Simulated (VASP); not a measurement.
Runs of VASP 6.6.1 on SiPtPb3. The structure is that of space group Pm-3m (No. 221), or close to it. The cells are those of the table. 

| task | cell | k mesh | gap on the mesh (eV) | pressure (GPa) | relaxed volume (Å³/atom) |
| --- | --- | --- | --- | --- | --- |
| single point | a = 5.397 Å, 5 atoms | 4 × 4 × 4 | none | 0.1 | - |
| single point | a = 5.388 Å, 5 atoms | 4 × 4 × 4 | none | 0.4 | - |
| relaxation of cell and atoms | relaxed from a = 5.397 Å, 5 atoms | 8 × 8 × 8 | none | 0.0 | (a) |
| relaxation of cell and atoms | relaxed from a = 4.881 Å, 5 atoms | 4 × 4 × 4 | none | -0.2 | 31.67 |
| single point | a = 5.388 Å, 5 atoms | 8 × 8 × 8 | none | 0.0 | - |

Alike in all rows: level PBE; potentials or basis VASP PAW PBE potentials, release 64 (Si, Pt, Pb_d); no spin polarisation; cutoff (eV) 500; smearing gaussian 0.1 eV.

**Question.** Estimate the missing entries.

**Answer.** (a) 31.29.

Caveats: spin-orbit coupling is left out, which moves the levels of the heavy elements; the volume moved by over 15 % at a fixed basis, so the end points are rough (at least some runs).

A k mesh can miss the band edges, and the runs leave out spin-orbit coupling on Pb, Pt.

A gap of «none» marks levels without a gap at the run's occupations.

Wall times with 5 atoms in the input: PBE single point (3 runs), 27 to 81 s each; PBE cell relaxation (2 runs), 60 s to 2.6 min each. They ran on one MPI rank of Intel Xeon 6975P-C (Granite Rapids). Launch command: `mpirun -np 1 vasp_std > vasp.out`. Each time covers all that its run computed. The hosts were shared, so the times are rough.
